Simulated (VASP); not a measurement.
# Si2Sn5 (R-3m) in VASP: single point with PBE

Aim: the single point of Si2Sn5 with PBE.

Program: VASP 6.6.1. These are calculated values, not measurements. Logs are shortened: lines on timing, memory, paths and dates and some standing lists are left out, and cuts for length are marked.

**1. The cell of the first run**

Symmetry: R-3m, No. 166, trigonal system. Conventional cell: a = 7.310 Å, b = 7.310 Å, c = 13.100 Å, α = 90.00°, β = 90.00°, γ = 120.00°. Si (site symmetry 3m) has 4 Sn at 2.69 to 2.70 Å within 3.5 Å. Sn (site symmetry -3m) has 6 Sn at 3.04 Å and 2 Si at 3.84 Å within 4.0 Å. Within 3.5 Å of Sn (site symmetry 2/m) lie 2 Si at 2.69 Å and 2 Sn at 3.04 Å. Sn (site symmetry -3m) has 2 Si at 2.70 Å and 6 Sn at 3.65 Å within 3.7 Å.

The cell was generated, and may not be a known phase.

**2. Single point, PBE**

Input file INCAR:

```
SYSTEM = Si2Sn5
ALGO = Normal
EDIFF = 1E-6
ENCUT = 500
GGA = PE
GGA_COMPAT = .False.
ISIF = 2
ISMEAR = 0
LASPH = .True.
LCHARG = .False.
LREAL = .False.
LWAVE = .False.
NBANDS = 48
NELM = 120
PREC = Accurate
SIGMA = 0.2
```

Input file KPOINTS:

```
k-points
0
Gamma
  3 3 3
  0 0 0
```

Input file POSCAR:

```
Si2Sn5
1.0
    3.6548390615      2.1101223160      4.3666005364
   -3.6548390615      2.1101223160      4.3666005364
    0.0000000000     -4.2202446321      4.3666005364
Si Sn
2 5
Direct
    0.2935108279      0.2935108279      0.2935108279
    0.7064891721      0.7064891721      0.7064891721
    0.0000000000      0.0000000000      0.0000000000
    0.0000000000      0.0000000000      0.5000000000
    0.5000000000      0.0000000000      0.0000000000
    0.0000000000      0.5000000000      0.0000000000
    0.5000000000      0.5000000000      0.5000000000
```

Potentials or basis: VASP PAW PBE potentials, release 64 (Si, Sn_d).

Command:

```
$ cat potpaw_PBE.64/Si/POTCAR potpaw_PBE.64/Sn_d/POTCAR > POTCAR
$ mpirun -np 1 vasp_std > vasp.out
```

OUTCAR:

```text
SYSTEM = Si2Sn5
   EDIFF = 1E-6
   ENCUT = 500
   GGA = PE
   ISIF = 2
   ISMEAR = 0
   LASPH = .True.
   LREAL = .False.
   NELM = 120
   PREC = Accurate

 ion  position               nearest neighbor table
   1  0.294  0.294  0.294-   5 2.69   6 2.69   4 2.69   7 2.70
   2  0.706  0.706  0.706-   5 2.69   6 2.69   4 2.69   7 2.70
   3  0.000  0.000  0.000-   5 3.04   6 3.04   6 3.04   5 3.04   4 3.04   4 3.04
   4  0.000  0.000  0.500-   1 2.69   2 2.69   3 3.04   3 3.04   7 3.65   7 3.65   6 3.65   5 3.65
                             5 3.65   6 3.65
   5  0.500  0.000  0.000-   1 2.69   2 2.69   3 3.04   3 3.04   6 3.65   6 3.65   7 3.65   7 3.65
                             4 3.65   4 3.65
   6  0.000  0.500  0.000-   1 2.69   2 2.69   3 3.04   3 3.04   5 3.65   5 3.65   4 3.65   7 3.65
                             4 3.65   7 3.65
   7  0.500  0.500  0.500-   1 2.70   2 2.70   4 3.65   4 3.65   5 3.65   5 3.65   6 3.65   6 3.65

  LATTYP: Found a trigonal (rhomboedric) cell.
 ALAT       =     6.0726983293
 COS(alpha) =     0.2755588747

  Lattice vectors:

 A1 = (   3.6548390615,   2.1101223160,   4.3666005364)
 A2 = (  -3.6548390615,   2.1101223160,   4.3666005364)
 A3 = (   0.0000000000,  -4.2202446321,   4.3666005364)

Analysis of symmetry for initial positions (statically):
=====================================================================
 Subroutine PRICEL returns:
 Original cell was already a primitive cell.

 Routine SETGRP: Setting up the symmetry group for a
 trigonal (rhombohedral) supercell.

 Subroutine GETGRP returns: Found 12 space group operations
 (whereof 12 operations were pure point group operations)
 out of a pool of 12 trial point group operations.

The static configuration has the point symmetry D_3d.

Analysis of symmetry for dynamics (positions and initial velocities):
=====================================================================
 Subroutine PRICEL returns:
 Original cell was already a primitive cell.

 Routine SETGRP: Setting up the symmetry group for a
 trigonal (rhombohedral) supercell.

 Subroutine GETGRP returns: Found 12 space group operations
 (whereof 12 operations were pure point group operations)
 out of a pool of 12 trial point group operations.

The dynamic configuration has the point symmetry D_3d.

 Subroutine INISYM returns: Found 12 space group operations
 (whereof 12 operations are pure point group operations),
 and found     1 'primitive' translations

[... 89 lines left out ...]
   IBRION =     -1    ionic relax: 0-MD 1-quasi-New 2-CG
   NFREE  =      0    steps in history (QN), initial steepest desc. (CG)
   ISIF   =      2    stress and relaxation
   ISYM   =      2    0-nonsym 1-usesym 2-fastsym
   POTIM  = 0.5000    time-step for ionic-motion
   TEBEG  =    0.0;   TEEND  =   0.0 temperature during run
   PSTRESS=    0.0 pullay stress
   NELECT =      78.0000    total number of electrons
   NUPDOWN=      -1.0000    fix difference up-down
   EMIN   =  10.00;   EMAX   =-10.00  energy-range for DOS
   EFERMI =   0.00;   METHOD = LEGACY
   ISMEAR =     0;   SIGMA  =   0.20  broadening in eV -4-tet -1-fermi 0-gaus
   EFERMI_NEDOS =   21; number of points for ismear=-14 and -15
   IALGO  =     38    algorithm
   IMIX   =      4    mixing-type and parameters
     AMIX     =   0.40;   BMIX     =  1.00
     AMIX_MAG =   1.60;   BMIX_MAG =  1.00
  volume/ion in A,a.u.               =      28.87       194.79
  Fermi-wavevector in a.u.,A,eV,Ry     =   1.192018  2.252587 19.332614  1.420907
  Thomas-Fermi vector in A             =   2.328066
   LORBIT       =      0    0 simple, 1 ext, 2 COOP (PROOUT), +10 PAW based schemes
   GGA     = PE    functional components
   LHFCALC =     F    Hartree Fock is set to
   AEXX    =    0.0000 exact exchange contribution
   IVDW    =     0    specifies the selected vdW correction
   LEPSILON=     F    determine dielectric tensor
   LRPA    =     F    only Hartree local field effects (RPA)
 non-spin polarized calculation
 Gauss-broadening in eV      SIGMA  =   0.20
  energy-cutoff  :      500.00
  volume of cell :      202.06
 maximum number of plane-waves:      5152
 NGX is ok and might be reduce to    48

 number of electron      78.0000031 magnetization

 Free energy of the ion-electron system (eV)
  ---------------------------------------------------
  ext. energy  EPLUGINS =         0.00000000
  ---------------------------------------------------
  free energy    TOTEN  =       -26.86153074 eV

  energy without entropy =      -26.78819373  energy(sigma->0) =      -26.82486224

 E-fermi :   5.9324     XC(G=0):  -9.4458

 val. band max:        5.8954888019   @ k =   0.0000   0.0000   0.0000
 cond. band min:       6.0448191628   @ k =  -0.3333   0.3333   0.3333
 fundamental gap:      0.1493303609
 Fermi energy:         5.9324397508

 k-point     1 :       0.0000    0.0000    0.0000
  band No.  band energies     occupation
      1     -15.5603      2.00000
      2     -15.5603      2.00000
      3     -15.5424      2.00000
      4     -15.4986      2.00000
      5     -15.4986      2.00000
      6     -15.4805      2.00000
[... 295 lines left out ...]
     47       9.6035      0.00000
     48       9.6325      0.00000

------------------------ aborting loop because EDIFF is reached ----------------------------------------

  FORCE on cell =-STRESS in cart. coord.  units (eV):
  Direction    XX          YY          ZZ          XY          YZ          ZX
  --------------------------------------------------------------------------------------
  -------------------------------------------------------------------------------------
  Total       -0.3170898     -0.3170898      0.0996905      0.0000000     -0.0000000      0.0000000
  in kB       -2.5143301     -2.5143301      0.7904849      0.0000000     -0.0000000      0.0000000
  external PRESSURE =      -1.4127251 kB  Pullay stress =       0.0000000 kB

 VOLUME and BASIS-vectors are now :
 -----------------------------------------------------------------------------
  energy-cutoff  :      500.00
  volume of cell :      202.06
      direct lattice vectors                 reciprocal lattice vectors
     3.654839062  2.110122316  4.366600536     0.136804929  0.078984363  0.076337034
    -3.654839062  2.110122316  4.366600536    -0.136804929  0.078984363  0.076337034
     0.000000000 -4.220244632  4.366600536     0.000000000 -0.157968726  0.076337034

 POSITION                                       TOTAL-FORCE (eV/Angst)
 -----------------------------------------------------------------------------------
      0.00000     -0.00000      3.84493         0.000000      0.000000     -0.003460
      0.00000     -0.00000      9.25487         0.000000     -0.000000      0.003460
      0.00000      0.00000      0.00000         0.000000      0.000000     -0.000000
      0.00000     -2.11012      2.18330         0.000000      0.000000     -0.000000
      1.82742      1.05506      2.18330        -0.000000      0.000000     -0.000000
     -1.82742      1.05506      2.18330        -0.000000      0.000000     -0.000000
      0.00000     -0.00000      6.54990        -0.000000      0.000000     -0.000000
 -----------------------------------------------------------------------------------
    total drift:                                0.000000     -0.000000      0.000000

  FREE ENERGIE OF THE ION-ELECTRON SYSTEM (eV)
  ---------------------------------------------------
  free  energy   TOTEN  =       -26.8615307424 eV

  energy  without entropy=      -26.7881937334  energy(sigma->0) =      -26.82486224
```

OSZICAR:

```text
N       E                     dE             d eps       ncg     rms          rms(c)
DAV:   1     0.801687466103E+03    0.80169E+03   -0.36641E+04   608   0.217E+03
DAV:   2     0.914806999877E+02   -0.71021E+03   -0.69334E+03   576   0.621E+02
DAV:   3    -0.208833381509E+02   -0.11236E+03   -0.10878E+03   656   0.202E+02
DAV:   4    -0.269569562099E+02   -0.60736E+01   -0.60183E+01   688   0.520E+01
DAV:   5    -0.271615222686E+02   -0.20457E+00   -0.20446E+00   768   0.964E+00    0.501E+00
DAV:   6    -0.269003787280E+02    0.26114E+00   -0.39653E-01   712   0.720E+00    0.280E+00
DAV:   7    -0.268598788169E+02    0.40500E-01   -0.30784E-01   656   0.450E+00    0.762E-01
DAV:   8    -0.268609119219E+02   -0.10331E-02   -0.60190E-02   672   0.202E+00    0.306E-01
DAV:   9    -0.268614667113E+02   -0.55479E-03   -0.50878E-03   784   0.466E-01    0.104E-01
DAV:  10    -0.268615109634E+02   -0.44252E-04   -0.57028E-04   760   0.206E-01    0.512E-02
DAV:  11    -0.268615359683E+02   -0.25005E-04   -0.13212E-04   632   0.782E-02    0.113E-02
DAV:  12    -0.268615313719E+02    0.45964E-05   -0.24988E-05   672   0.504E-02    0.639E-03
DAV:  13    -0.268615307424E+02    0.62952E-06   -0.40709E-06   488   0.150E-02
   1 F= -.26861531E+02 E0= -.26824862E+02  d E =-.733370E-01
```

Run time: 100 s. Hardware: 1 thread of Intel Xeon (Emerald Rapids), shared host; peak memory 0.33 GiB.

What came out:

```yaml
Free_energy: -26.8615 eV
Pressure: -0.1 GPa
Largest_force: 0.003 eV/Å
Band_gap_on_the_k_mesh: zero (bands 39 and 40 overlap by 0.79 eV)
```

Forces in eV/Å, atoms in the order of the input:
```
Si   0.000  0.000 -0.003
Si   0.000  0.000  0.003
Sn   0.000  0.000  0.000
Sn   0.000  0.000  0.000
Sn   0.000  0.000  0.000
Sn   0.000  0.000  0.000
Sn   0.000  0.000  0.000
```

Stress tensor (GPa, compression positive):
```
-0.25  0.00  0.00
 0.00 -0.25  0.00
 0.00  0.00  0.08
```

Caveat: the k points lie up to 0.37 Å⁻¹ apart, too coarse for converged energies and pressures of a metal; semilocal functionals underestimate gaps, and a narrow one can read as zero; spin-orbit coupling is left out, which moves the levels of the heavy elements.

The gap in the log of VASP goes by the Fermi energy; the results here count the filled bands.